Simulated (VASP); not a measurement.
# FeSi (zincblende type) (F-43m) in VASP: relaxation of cell and atoms with r2SCAN

Aim: the relaxation of cell and atoms of FeSi (zincblende type) with r2SCAN.

Everything below comes from runs of VASP 6.6.1. Logs are shortened: lines on timing, memory, paths and dates and some standing lists are left out, and cuts for length are marked.

### 1 The cell of the first run

Symmetry: F-43m, No. 216, cubic system. The conventional cell has a = 5.395 Å, b = 5.395 Å, c = 5.395 Å, α = 90.00°, β = 90.00°, γ = 90.00°. Fe (site symmetry -43m) has 4 Si at 2.34 Å within 3.1 Å. Si (site symmetry -43m) has 4 Fe at 2.34 Å within 3.1 Å.

### 2 Relaxation of cell and atoms, r2SCAN, collinear spin, ferromagnetic start

File POSCAR:

```
FeSi
1.0
    0.0000000000      2.6973620324      2.6973620324
    2.6973620324      0.0000000000      2.6973620324
    2.6973620324      2.6973620324      0.0000000000
Fe Si
1 1
Direct
    0.0000000000      0.0000000000      0.0000000000
    0.2500000000      0.2500000000      0.2500000000
```

File INCAR.step1:

```
  PREC = Accurate
  ENCUT = 600
  ISMEAR = -1
  SIGMA = 0.05
  LREAL = F
  LASPH = T
  NELM = 150
  ISPIN = 2
  MAGMOM = 2.5 0
  LMAXMIX = 4
  GGA = PE
  ALGO = Normal
  EDIFF = 1E-4
  LWAVE = T
  LCHARG = F
```

File INCAR.step2:

```
  PREC = Accurate
  ENCUT = 600
  EDIFF = 1E-6
  ISMEAR = -1
  SIGMA = 0.05
  LREAL = F
  LASPH = T
  NELM = 150
  ALGO = Normal
  ISIF = 3
  LWAVE = F
  LCHARG = F
  ISPIN = 2
  MAGMOM = 2.5 0
  LORBIT = 11
  LMAXMIX = 4
  METAGGA = R2SCAN
  LMIXTAU = T
  IBRION = 2
  NSW = 60
  EDIFFG = -0.005
  ISTART = 1
```

File KPOINTS:

```
regular mesh
0
Gamma
  12 12 12
```

Potentials or basis: VASP PAW PBE potentials, release 64 (Fe, Si).

The run is started by

```sh
$ cat potpaw_PBE.64/Fe/POTCAR potpaw_PBE.64/Si/POTCAR > POTCAR
$ cp INCAR.step1 INCAR
$ mpirun -np 1 vasp_std > vasp.out
$ cp INCAR.step2 INCAR
$ mpirun -np 1 vasp_std > vasp.out
```

OUTCAR:

```text
PREC = Accurate
   ENCUT = 600
   EDIFF = 1E-6
   ISMEAR = -1
   LREAL = F
   LASPH = T
   NELM = 150
   ISIF = 3
   ISPIN = 2
   LORBIT = 11
   METAGGA = R2SCAN
   IBRION = 2
   NSW = 60
   EDIFFG = -0.005
   ISTART = 1

 ion  position               nearest neighbor table
   1  0.000  0.000  0.000-   2 2.34   2 2.34   2 2.34   2 2.34
   2  0.250  0.250  0.250-   1 2.34   1 2.34   1 2.34   1 2.34

  LATTYP: Found a face centered cubic cell.
 ALAT       =     5.3947240648

  Lattice vectors:

 A1 = (   0.0000000000,   2.6973620324,   2.6973620324)
 A2 = (   2.6973620324,   0.0000000000,   2.6973620324)
 A3 = (   2.6973620324,   2.6973620324,   0.0000000000)

Analysis of symmetry for initial positions (statically):
=====================================================================
 Subroutine PRICEL returns:
 Original cell was already a primitive cell.

 Routine SETGRP: Setting up the symmetry group for a
 face centered cubic supercell.

 Subroutine GETGRP returns: Found 24 space group operations
 (whereof 24 operations were pure point group operations)
 out of a pool of 48 trial point group operations.

The static configuration has the point symmetry T_d .

Analysis of symmetry for dynamics (positions and initial velocities):
=====================================================================
 Subroutine PRICEL returns:
 Original cell was already a primitive cell.

 Routine SETGRP: Setting up the symmetry group for a
 face centered cubic supercell.

 Subroutine GETGRP returns: Found 24 space group operations
 (whereof 24 operations were pure point group operations)
 out of a pool of 48 trial point group operations.

The dynamic configuration has the point symmetry T_d .

Analysis of structural, dynamic, and magnetic symmetry:
=====================================================================
 Subroutine PRICEL returns:
 Original cell was already a primitive cell.

 Routine SETGRP: Setting up the symmetry group for a
 face centered cubic supercell.

 Subroutine GETGRP returns: Found 24 space group operations
 (whereof 24 operations were pure point group operations)
 out of a pool of 48 trial point group operations.

The overall configuration has the point symmetry T_d .

 Subroutine INISYM returns: Found 24 space group operations
 (whereof 24 operations are pure point group operations),
 and found     1 'primitive' translations

----------------------------------------------------------------------------------------

                                     Primitive cell

[... 116 lines left out ...]
   LHFCALC =     F    Hartree Fock is set to
   AEXX    =    0.0000 exact exchange contribution
   IVDW    =     0    specifies the selected vdW correction
   LEPSILON=     F    determine dielectric tensor
   LRPA    =     F    only Hartree local field effects (RPA)
 conjugate gradient relaxation of ions
 spin polarized calculation
  energy-cutoff  :      600.00
  volume of cell :       39.25
 maximum number of plane-waves:      1363
   NGX = 15   NGY = 15   NGZ = 15

--------------------------------------- Ionic step        1  -------------------------------------------

 number of electron      12.0000002 magnetization       2.3757592

 Free energy of the ion-electron system (eV)
  ---------------------------------------------------
  ext. energy  EPLUGINS =         0.00000000
  ---------------------------------------------------
  free energy    TOTEN  =       -21.35994081 eV

  energy without entropy =      -21.34401089  energy(sigma->0) =      -21.35197585

------------------------ aborting loop because EDIFF is reached ----------------------------------------

  FORCE on cell =-STRESS in cart. coord.  units (eV):
  Direction    XX          YY          ZZ          XY          YZ          ZX
  --------------------------------------------------------------------------------------
  -------------------------------------------------------------------------------------
  Total       -0.5570188     -0.5570188     -0.5570188      0.0000000      0.0000000      0.0000000
  in kB      -22.7369750    -22.7369750    -22.7369750      0.0000000      0.0000000      0.0000000
  external PRESSURE =     -22.7369750 kB  Pullay stress =       0.0000000 kB
[... 59 lines left out ...]
--------------------------------------- Ionic step        3  -------------------------------------------

 number of electron      11.9999994 magnetization       2.2646216

 Free energy of the ion-electron system (eV)
  ---------------------------------------------------
  ext. energy  EPLUGINS =         0.00000000
  ---------------------------------------------------
  free energy    TOTEN  =       -21.37112326 eV

  energy without entropy =      -21.35636099  energy(sigma->0) =      -21.36374212

 E-fermi :   4.1868     XC(G=0): -10.5119

 val. band max:        4.1731060704   @ k =   0.3333   0.2500   0.0833
 cond. band min:       4.1924643475   @ k =  -0.4167   0.3333   0.0833
 fundamental gap:      0.0193582771
 Fermi energy:         4.1867998838

 spin component 1

 k-point     1 :       0.0000    0.0000    0.0000
  band No.  band energies     occupation
      1      -5.9641      1.00000
      2       0.3715      1.00000
      3       0.3716      1.00000
      4       0.3716      1.00000
      5       0.7197      1.00000
      6       0.7198      1.00000
      7       9.2931      0.00000
      8       9.2931      0.00000
      9       9.2932      0.00000
     10      11.1581      0.00000
     11      11.1582      0.00000
[... 310 lines left out ...]
  band No.  band energies     occupation
      1      -3.5776      1.00000
      2      -0.1164      1.00000
      3       0.3284      1.00000
      4       0.4305      1.00000
      5       1.0752      1.00000
      6       1.2455      1.00000
      7       1.9642      1.00000
      8       5.2589      0.00000
      9       6.5594      0.00000
     10      10.6692      0.00000
     11      13.0885      0.00000

 [... further k-points ...]

 spin component 2

 k-point     1 :       0.0000    0.0000    0.0000
  band No.  band energies     occupation
      1      -6.1610      1.00000
      2       1.9089      1.00000
      3       1.9090      1.00000
      4       1.9092      1.00000
      5       4.8649      0.00000
      6       4.8659      0.00000
      7       9.8562      0.00000
      8       9.8562      0.00000
      9       9.8564      0.00000
     10      11.5932      0.00000
     11      11.5933      0.00000
[... 351 lines left out ...]
  FREE ENERGIE OF THE ION-ELECTRON SYSTEM (eV)
  ---------------------------------------------------
  free  energy   TOTEN  =       -21.3711232576 eV

  energy  without entropy=      -21.3563609872  energy(sigma->0) =      -21.36374212

 reached required accuracy - stopping structural energy minimisation

 total charge

# of ion       s       p       d       tot
------------------------------------------
    1        0.518   0.408   6.232   7.158
    2        0.821   0.886   0.000   1.708
--------------------------------------------------
tot          1.340   1.294   6.232   8.866

 magnetization (x)

# of ion       s       p       d       tot
------------------------------------------
    1        0.057   0.003   2.448   2.508
    2       -0.011  -0.160   0.000  -0.171
--------------------------------------------------
tot          0.046  -0.157   2.448   2.337
```

OSZICAR.step1:

```text
N       E                     dE             d eps       ncg     rms          rms(c)
DAV:   1     0.466649867410E+02    0.46665E+02   -0.55403E+03  3168   0.112E+03
DAV:   2    -0.114984665415E+02   -0.58163E+02   -0.54417E+02  3186   0.191E+02
DAV:   3    -0.140630662112E+02   -0.25646E+01   -0.24768E+01  3704   0.488E+01
DAV:   4    -0.141224364763E+02   -0.59370E-01   -0.59258E-01  3864   0.685E+00
DAV:   5    -0.141242139254E+02   -0.17774E-02   -0.17772E-02  3959   0.133E+00    0.144E+01
DAV:   6    -0.221874640613E+02   -0.80633E+01   -0.10355E+02  3539   0.142E+02    0.380E+01
DAV:   7    -0.120418504524E+02    0.10146E+02   -0.57461E+01  3606   0.101E+02    0.359E+00
DAV:   8    -0.121327236796E+02   -0.90873E-01   -0.95480E-01  3885   0.738E+00    0.213E+00
DAV:   9    -0.121269469969E+02    0.57767E-02   -0.56233E-02  4018   0.317E+00    0.130E+00
DAV:  10    -0.121282351072E+02   -0.12881E-02   -0.12280E-02  4244   0.127E+00    0.398E-01
DAV:  11    -0.121293819839E+02   -0.11469E-02   -0.34771E-03  4784   0.630E-01    0.276E-01
DAV:  12    -0.121296007355E+02   -0.21875E-03   -0.19526E-03  3622   0.559E-01    0.794E-02
DAV:  13    -0.121296620805E+02   -0.61345E-04   -0.64256E-04  2819   0.286E-01
   1 F= -.12129662E+02 E0= -.12115204E+02  d E =-.289167E-01  mag=     1.7159
```

Run time: 8.2 min. Hardware: 1 thread of Intel Xeon Platinum 8488C (Sapphire Rapids), shared host; peak memory 0.25 GiB.

What came out:

- Free energy: -21.3711 eV
- Relaxed volume: 18.88 Å³/atom
- Relaxed cell: a = 3.766 Å, b = 3.766 Å, c = 3.766 Å, α = 60.00°, β = 60.00°, γ = 60.00°
- Space group after relaxing (to 0.1 Å): F-43m (No. 216)
- Energy gained by relaxing: 5.6 meV/atom
- Ionic steps: 3
- Pressure after relaxing: 0.0 GPa
- Net moment: 2.26 μB per cell
- Site moments: Fe +2.51; Si -0.17 μB
- Valence electrons inside the program's atomic spheres: Fe 7.16; Si 1.71

The path:
```tsv
step	energy change (eV)	largest force (eV/Å)	pressure (GPa)	volume (Å³)
1	0.0000	0.0000	-2.27	39.25
2	-0.0112	0.0000	0.14	37.69
3	-0.0112	0.0000	-0.01	37.77
```

Final structure:
```
Fe Si
1.0
     0.00000    2.66289    2.66289
     2.66289    0.00000    2.66289
     2.66289    2.66289    0.00000
Fe Si
1 1
Cartesian
  0.0000 0.0000 0.0000
  1.3314 1.3314 1.3314
```

Levels at points of the mesh, in eV from the Fermi level:
Spin up:
| k point | band 4 | band 5 | band 6 | band 7 | band 8 | band 9 | band 10 | band 11 |
| --- | --- | --- | --- | --- | --- | --- | --- | --- |
| (0.00, 0.00, 0.00) | -3.82 | -3.47 | -3.47 | 5.11 | 5.11 | 5.11 | 6.97 | 6.97 |
| (0.50, 0.00, 0.00) | -3.86 | -3.09 | -3.09 | -2.31 | 2.96 | 2.96 | 6.78 | 7.71 |
| (0.50, 0.50, 0.00) | -3.03 | -3.03 | -2.72 | -2.13 | 0.24 | 0.24 | 5.01 | 5.23 |
Spin down:
```
           k point  band 1  band 2  band 3  band 4  band 5  band 6  band 7  band 8  band 9  band 10
(0.00, 0.00, 0.00)  -10.35   -2.28   -2.28   -2.28    0.68    0.68    5.67    5.67    5.67     7.41
(0.50, 0.00, 0.00)   -8.18   -4.38   -1.91   -1.91   -0.16    0.60    0.61    3.53    3.53     7.09
(0.50, 0.50, 0.00)   -7.36   -4.16   -1.45   -1.45   -1.09    0.86    0.86    0.86    1.20     5.78
```

Caveat: the PAW data sets were made with another functional, which shifts forces and pressure a little.
